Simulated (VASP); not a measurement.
# MnSb (Fm-3m) in VASP: further runs

The runs below take MnSb through relaxation of cell and atoms, with r2SCAN+U.

Everything below comes from runs of VASP 6.6.1. Logs are shortened: lines on timing, memory, paths and dates and some standing lists are left out, and cuts for length are marked.

## 1. The cell of the first run

The structure is cubic, space group Fm-3m (No. 225). The conventional cell has a = 5.590 Å, b = 5.590 Å, c = 5.590 Å, α = 90.00°, β = 90.00°, γ = 90.00°. Sb (site symmetry m-3m) has 6 Mn at 2.80 Å within 3.7 Å. Mn (site symmetry m-3m) has 6 Sb at 2.80 Å within 3.7 Å.

## 2. Relaxation of cell and atoms, r2SCAN+U, collinear spin, ferromagnetic start

Input file POSCAR:

```
MnSb
1.0
    0.0000000000      2.7950160000      2.7950160000
    2.7950160000      0.0000000000      2.7950160000
    2.7950160000      2.7950160000      0.0000000000
Sb Mn
1 1
Direct
    0.5000000000      0.5000000000      0.5000000000
    0.0000000000      0.0000000000      0.0000000000
```

Input file INCAR.step1:

```
PREC = Accurate ; ENCUT = 600
ISMEAR = -1 ; SIGMA = 0.05
LREAL = False ; LASPH = True
NELM = 150 ; ISPIN = 2
MAGMOM = 0 4 ; LMAXMIX = 4
LDAU = True ; LDAUTYPE = 2
LDAUL = -1 2 ; LDAUU = 0 4
LDAUJ = 0 0 ; GGA = PE
ALGO = Normal ; EDIFF = 1E-4
LWAVE = True ; LCHARG = False
```

Input file INCAR.step2:

```
PREC = Accurate ; ENCUT = 600
EDIFF = 1E-6 ; ISMEAR = -1
SIGMA = 0.05 ; LREAL = False
LASPH = True ; NELM = 150
ALGO = Normal ; ISIF = 3
LWAVE = False ; LCHARG = False
ISPIN = 2 ; MAGMOM = 0 4
LORBIT = 11 ; LMAXMIX = 4
LDAU = True ; LDAUTYPE = 2
LDAUL = -1 2 ; LDAUU = 0 4
LDAUJ = 0 0 ; LDAUPRINT = 1
METAGGA = R2SCAN ; LMIXTAU = True
IBRION = 2 ; NSW = 60
EDIFFG = -0.01 ; ISTART = 1
```

Input file KPOINTS:

```
regular mesh
0
Gamma
  8 8 8
```

Potentials or basis: VASP PAW PBE potentials, release 64 (Sb, Mn_pv).

Command:

```console
> cat potpaw_PBE.64/Sb/POTCAR potpaw_PBE.64/Mn_pv/POTCAR > POTCAR
> cp INCAR.step1 INCAR
> mpirun -np 1 vasp_std > vasp.out
> cp INCAR.step2 INCAR
> mpirun -np 1 vasp_std > vasp.out
```

OUTCAR:

```text
PREC = Accurate
   ENCUT = 600
   EDIFF = 1E-6
   ISMEAR = -1
   LREAL = False
   LASPH = True
   NELM = 150
   ISIF = 3
   ISPIN = 2
   LORBIT = 11
   METAGGA = R2SCAN
   IBRION = 2
   NSW = 60
   EDIFFG = -0.01
   ISTART = 1

 ion  position               nearest neighbor table
   1  0.500  0.500  0.500-   2 2.80   2 2.80   2 2.80   2 2.80   2 2.80   2 2.80
   2  0.000  0.000  0.000-   1 2.80   1 2.80   1 2.80   1 2.80   1 2.80   1 2.80

  LATTYP: Found a face centered cubic cell.
 ALAT       =     5.5900320000

  Lattice vectors:

 A1 = (   0.0000000000,   2.7950160000,   2.7950160000)
 A2 = (   2.7950160000,   0.0000000000,   2.7950160000)
 A3 = (   2.7950160000,   2.7950160000,   0.0000000000)

Analysis of symmetry for initial positions (statically):
=====================================================================
 Subroutine PRICEL returns:
 Original cell was already a primitive cell.

 Routine SETGRP: Setting up the symmetry group for a
 face centered cubic supercell.

 Subroutine GETGRP returns: Found 48 space group operations
 (whereof 48 operations were pure point group operations)
 out of a pool of 48 trial point group operations.

The static configuration has the point symmetry O_h .

Analysis of symmetry for dynamics (positions and initial velocities):
=====================================================================
 Subroutine PRICEL returns:
 Original cell was already a primitive cell.

 Routine SETGRP: Setting up the symmetry group for a
 face centered cubic supercell.

 Subroutine GETGRP returns: Found 48 space group operations
 (whereof 48 operations were pure point group operations)
 out of a pool of 48 trial point group operations.

The dynamic configuration has the point symmetry O_h .

Analysis of structural, dynamic, and magnetic symmetry:
=====================================================================
 Subroutine PRICEL returns:
 Original cell was already a primitive cell.

 Routine SETGRP: Setting up the symmetry group for a
 face centered cubic supercell.

 Subroutine GETGRP returns: Found 48 space group operations
 (whereof 48 operations were pure point group operations)
 out of a pool of 48 trial point group operations.

The overall configuration has the point symmetry O_h .

 Subroutine INISYM returns: Found 48 space group operations
 (whereof 48 operations are pure point group operations),
 and found     1 'primitive' translations

----------------------------------------------------------------------------------------

                                     Primitive cell

  volume of cell :      43.6700

  direct lattice vectors                    reciprocal lattice vectors
     0.000000000  2.795016000  2.795016000    -0.178889853  0.178889853  0.178889853
     2.795016000  0.000000000  2.795016000     0.178889853 -0.178889853  0.178889853
     2.795016000  2.795016000  0.000000000     0.178889853  0.178889853 -0.178889853

  length of vectors
     3.952749534  3.952749534  3.952749534     0.309846314  0.309846314  0.309846314

  position of ions in fractional coordinates (direct lattice)
     0.500000000  0.500000000  0.500000000
     0.000000000  0.000000000  0.000000000

  ion indices of the primitive-cell ions
   primitive index   ion index
                 1           1
                 2           2

----------------------------------------------------------------------------------------

 KPOINTS: regular mesh

Automatic generation of k-mesh.
 Grid dimensions read from file:
 generate k-points for:    8    8    8

 Generating k-lattice:

  Cartesian coordinates                     Fractional coordinates (reciprocal lattice)
    -0.022361232  0.022361232  0.022361232     0.125000000  0.000000000  0.000000000
     0.022361232 -0.022361232  0.022361232     0.000000000  0.125000000  0.000000000
     0.022361232  0.022361232 -0.022361232     0.000000000  0.000000000  0.125000000

  Length of vectors
     0.038730789  0.038730789  0.038730789

  Shift w.r.t. Gamma in fractional coordinates (k-lattice)
     0.000000000  0.000000000  0.000000000

 Subroutine IBZKPT returns following result:
 ===========================================

 Found     29 irreducible k-points:

 Following reciprocal coordinates:
            Coordinates               Weight
  0.000000  0.000000  0.000000      1.000000
  0.125000  0.000000  0.000000      8.000000
  0.250000  0.000000  0.000000      8.000000
  0.375000  0.000000  0.000000      8.000000
  0.500000  0.000000  0.000000      4.000000
  0.125000  0.125000  0.000000      6.000000
[... 16 lines left out ...]
  0.500000  0.250000  0.125000     48.000000
 -0.375000  0.250000  0.125000     24.000000
 [... further k-points ...]
   k-points           NKPTS =     29   k-points in BZ     NKDIM =     29   number of bands    NBANDS=     15
   number of dos      NEDOS =    301   number of ions     NIONS =      2
   total plane-waves  NPLWV =  32768
   dimension x,y,z NGX =    32 NGY =   32 NGZ =   32
   dimension x,y,z NGXF=    64 NGYF=   64 NGZF=   64
   ions per type =               1   1
   NGX,Y,Z   is equivalent  to a cutoff of  13.46, 13.46, 13.46 a.u.
   NGXF,Y,Z  is equivalent  to a cutoff of  26.92, 26.92, 26.92 a.u.
 SYSTEM =  unknown system
   PREC   = accura    normal or accurate (medium, high low for compatibility)
   ISTART =      1    job   : 0-new  1-cont  2-samecut
   ICHARG =      0    charge: 1-file 2-atom 10-const
   ISPIN  =      2    spin polarized calculation?
   LNONCOLLINEAR =      F non collinear calculations
   LSORBIT =      F    spin-orbit coupling
   LASPH  =      T    aspherical Exc in radial PAW
   ENCUT  =  600.0 eV  44.10 Ry    6.64 a.u.   7.89  7.89  7.89*2*pi/ulx,y,z
   NELM   =    150;   NELMIN=  2; NELMDL=  0     # of ELM steps
   EDIFF  = 0.1E-05   stopping-criterion for ELM
   LREAL  =      F    real-space projection
   EDIFFG = -.1E-01   stopping-criterion for IOM
   NSW    =     60    number of steps for IOM
   IBRION =      2    ionic relax: 0-MD 1-quasi-New 2-CG
   NFREE  =      1    steps in history (QN), initial steepest desc. (CG)
   ISIF   =      3    stress and relaxation
   ISYM   =      2    0-nonsym 1-usesym 2-fastsym
   POTIM  = 0.5000    time-step for ionic-motion
   TEBEG  =    0.0;   TEEND  =   0.0 temperature during run
   PSTRESS=    0.0 pullay stress
   NELECT =      18.0000    total number of electrons
   NUPDOWN=      -1.0000    fix difference up-down
   EMIN   =  10.00;   EMAX   =-10.00  energy-range for DOS
   EFERMI =   0.00;   METHOD = LEGACY
   ISMEAR =    -1;   SIGMA  =   0.05  broadening in eV -4-tet -1-fermi 0-gaus
   EFERMI_NEDOS =   21; number of points for ismear=-14 and -15
   IALGO  =     38    algorithm
   IMIX   =      4    mixing-type and parameters
     AMIX     =   0.40;   BMIX     =  1.00
     AMIX_MAG =   1.60;   BMIX_MAG =  1.00
  volume/ion in A,a.u.               =      21.83       147.35
  Fermi-wavevector in a.u.,A,eV,Ry     =   1.218348  2.302344 20.196106  1.484372
  Thomas-Fermi vector in A             =   2.353638
   LORBIT       =     11    0 simple, 1 ext, 2 COOP (PROOUT), +10 PAW based schemes
 LDA+U is selected, type is set to LDAUTYPE =  2
   angular momentum for each species LDAUL =    -1    2
   U (eV)           for each species LDAUU =   0.0  4.0
   J (eV)           for each species LDAUJ =   0.0  0.0
   METAGGA = R2SCAN    functional components
   LHFCALC =     F    Hartree Fock is set to
   AEXX    =    0.0000 exact exchange contribution
   IVDW    =     0    specifies the selected vdW correction
   LEPSILON=     F    determine dielectric tensor
   LRPA    =     F    only Hartree local field effects (RPA)
 conjugate gradient relaxation of ions
 spin polarized calculation
  energy-cutoff  :      600.00
  volume of cell :       43.67
 maximum number of plane-waves:      1475
   NGX = 15   NGY = 15   NGZ = 15

--------------------------------------- Ionic step        1  -------------------------------------------

 number of electron      17.9999999 magnetization       4.1223576

 Free energy of the ion-electron system (eV)
  ---------------------------------------------------
  ext. energy  EPLUGINS =         0.00000000
  ---------------------------------------------------
  free energy    TOTEN  =       -39.32232693 eV

  energy without entropy =      -39.31696150  energy(sigma->0) =      -39.31964422

------------------------ aborting loop because EDIFF is reached ----------------------------------------

  FORCE on cell =-STRESS in cart. coord.  units (eV):
  Direction    XX          YY          ZZ          XY          YZ          ZX
  --------------------------------------------------------------------------------------
  -------------------------------------------------------------------------------------
  Total        2.0586850      2.0586850      2.0586850     -0.0000000     -0.0000000      0.0000000
  in kB       75.5296697     75.5296697     75.5296697     -0.0000000     -0.0000000      0.0000000
  external PRESSURE =      75.5296697 kB  Pullay stress =       0.0000000 kB
[... 89 lines left out ...]
  FREE ENERGIE OF THE ION-ELECTRON SYSTEM (eV)
  ---------------------------------------------------
  free  energy   TOTEN  =       -39.4295271925 eV

  energy  without entropy=      -39.4226936053  energy(sigma->0) =      -39.42611040

atom =   2  type =  2  l = 2

 onsite density matrix

spin component  1

  0.9337  0.0000  0.0000 -0.0000  0.0000
  0.0000  0.9337 -0.0000  0.0000  0.0000
  0.0000 -0.0000  0.9156 -0.0000  0.0000
 -0.0000  0.0000 -0.0000  0.9337  0.0000
  0.0000  0.0000  0.0000  0.0000  0.9156

spin component  2

  0.0149  0.0000  0.0000 -0.0000 -0.0000
  0.0000  0.0149  0.0000 -0.0000  0.0000
  0.0000  0.0000  0.0954  0.0000  0.0000
 -0.0000 -0.0000  0.0000  0.0149  0.0000
 -0.0000  0.0000  0.0000  0.0000  0.0954

 occupancies and eigenvectors

  o =  0.0149  v =  0.0000  0.0000  0.0000  0.0000  0.0000  1.0000 -0.0035 -0.0000  0.0014  0.0000      0.0000  0.0000  0.0000  0.0000  0.0000  0.0000  0.0000  0.0000  0.0000  0.0000
  o =  0.0149  v =  0.0000  0.0000  0.0000  0.0000  0.0000 -0.0034 -0.9981  0.0000 -0.0610 -0.0000      0.0000  0.0000  0.0000  0.0000  0.0000  0.0000  0.0000  0.0000  0.0000  0.0000
  o =  0.0149  v =  0.0000  0.0000  0.0000  0.0000  0.0000 -0.0016 -0.0610  0.0000  0.9981 -0.0000      0.0000  0.0000  0.0000  0.0000  0.0000  0.0000  0.0000  0.0000  0.0000  0.0000
  o =  0.0954  v =  0.0000  0.0000  0.0000  0.0000  0.0000 -0.0000 -0.0000 -0.9998  0.0000  0.0207      0.0000  0.0000  0.0000  0.0000  0.0000  0.0000  0.0000  0.0000  0.0000  0.0000
  o =  0.0954  v =  0.0000  0.0000  0.0000  0.0000  0.0000  0.0000 -0.0000 -0.0207 -0.0000 -0.9998      0.0000  0.0000  0.0000  0.0000  0.0000  0.0000  0.0000  0.0000  0.0000  0.0000
  o =  0.9156  v =  0.0000 -0.0000  0.0425  0.0000  0.9991  0.0000  0.0000  0.0000  0.0000  0.0000      0.0000  0.0000  0.0000  0.0000  0.0000  0.0000  0.0000  0.0000  0.0000  0.0000
  o =  0.9156  v =  0.0000  0.0000 -0.9991 -0.0000  0.0425  0.0000  0.0000  0.0000  0.0000  0.0000      0.0000  0.0000  0.0000  0.0000  0.0000  0.0000  0.0000  0.0000  0.0000  0.0000
  o =  0.9337  v =  1.0000  0.0000  0.0000  0.0000  0.0000  0.0000  0.0000  0.0000  0.0000  0.0000      0.0000  0.0000  0.0000  0.0000  0.0000  0.0000  0.0000  0.0000  0.0000  0.0000
  o =  0.9337  v =  0.0000  0.7170  0.0000 -0.6971  0.0000  0.0000  0.0000  0.0000  0.0000  0.0000      0.0000  0.0000  0.0000  0.0000  0.0000  0.0000  0.0000  0.0000  0.0000  0.0000
  o =  0.9337  v =  0.0000 -0.6971 -0.0000 -0.7170 -0.0000  0.0000  0.0000  0.0000  0.0000  0.0000      0.0000  0.0000  0.0000  0.0000  0.0000  0.0000  0.0000  0.0000  0.0000  0.0000

--------------------------------------- Ionic step        4  -------------------------------------------

 number of electron      18.0000014 magnetization       4.1364531

 Free energy of the ion-electron system (eV)
  ---------------------------------------------------
  ext. energy  EPLUGINS =         0.00000000
  ---------------------------------------------------
  free energy    TOTEN  =       -39.42951012 eV

  energy without entropy =      -39.42266100  energy(sigma->0) =      -39.42608556

 E-fermi :   6.2868     XC(G=0): -10.6049

 val. band max:        6.2560012443   @ k =   0.2500   0.2500   0.0000
 cond. band min:       6.2944710381   @ k =   0.5000   0.2500   0.0000
 fundamental gap:      0.0384697938
 Fermi energy:         6.2868411799

 spin component 1

 k-point     1 :       0.0000    0.0000    0.0000
  band No.  band energies     occupation
      1     -47.0755      1.00000
      2     -47.0755      1.00000
      3     -47.0754      1.00000
      4      -4.6634      1.00000
      5       0.6864      1.00000
      6       0.6864      1.00000
      7       0.6864      1.00000
      8       0.8539      1.00000
      9       0.8539      1.00000
     10       7.7047      0.00000
     11       7.7048      0.00000
     12       7.7048      0.00000
     13      10.4909      0.00000
     14      14.1787      0.00000
     15      14.1787      0.00000
[... 879 lines left out ...]
  FREE ENERGIE OF THE ION-ELECTRON SYSTEM (eV)
  ---------------------------------------------------
  free  energy   TOTEN  =       -39.4295101203 eV

  energy  without entropy=      -39.4226610047  energy(sigma->0) =      -39.42608556

 reached required accuracy - stopping structural energy minimisation

 total charge

# of ion       s       p       d       tot
------------------------------------------
    1        1.134   1.337   0.020   2.490
    2        0.285   6.169   4.852  11.306
--------------------------------------------------
tot          1.419   7.505   4.872  13.796

 magnetization (x)

# of ion       s       p       d       tot
------------------------------------------
    1        0.002  -0.318   0.005  -0.310
    2        0.080   0.033   4.388   4.502
--------------------------------------------------
tot          0.082  -0.285   4.393   4.191
```

Run time: 3.3 min. Hardware: 1 thread of Intel Xeon 6975P-C (Granite Rapids), shared host; peak memory 0.26 GiB.

What came out:

| Item | Value |
| --- | --- |
| Free energy | -39.4295 eV |
| Relaxed volume | 24.42 Å³/atom |
| Relaxed cell | a = 4.103 Å, b = 4.103 Å, c = 4.103 Å, α = 60.00°, β = 60.00°, γ = 60.00° |
| Space group after relaxing (to 0.1 Å) | Fm-3m (No. 225) |
| Energy gained by relaxing | 53.6 meV/atom |
| Ionic steps | 4 |
| Pressure after relaxing | 0.0 GPa |
| Net moment | 4.14 μB per cell |
| Site moments | Sb -0.31; Mn +4.50 μB |
| Valence electrons inside the program's atomic spheres | Sb 2.49; Mn 11.31 |

Step by step:
```
step  energy change (eV)  largest force (eV/Å)  pressure (GPa)  volume (Å³)
   1              0.0000                0.0000            7.55        43.67
   2             -0.0978                0.0000           -1.64        50.50
   3             -0.1072                0.0000            0.07        48.73
   4             -0.1072                0.0000           -0.04        48.83
```

Final structure:
```xyz
2
Lattice="0.0000 2.9011 2.9011 2.9011 0.0000 2.9011 2.9011 2.9011 0.0000" Properties=species:S:1:pos:R:3 pbc="T T T"
Sb    2.9011    2.9011    2.9011
Mn    5.8022    2.9011    2.9011
```

Eigenvalues of the final occupation matrices:
```csv
site,spin,trace,eigenvalues
site 2 d,1,4.63,0.92 0.92 0.93 0.93 0.93
site 2 d,2,0.24,0.01 0.01 0.01 0.10 0.10
```

Caveat: the PAW data sets were made with another functional, which shifts forces and pressure a little; spin-orbit coupling is left out, which moves the levels of the heavy elements; a cell with one magnetic atom can't hold antiferromagnetic order, which such compounds often take; the U is typed as a test and isn't derived for this compound.

(Continued in part 2 of 2.)
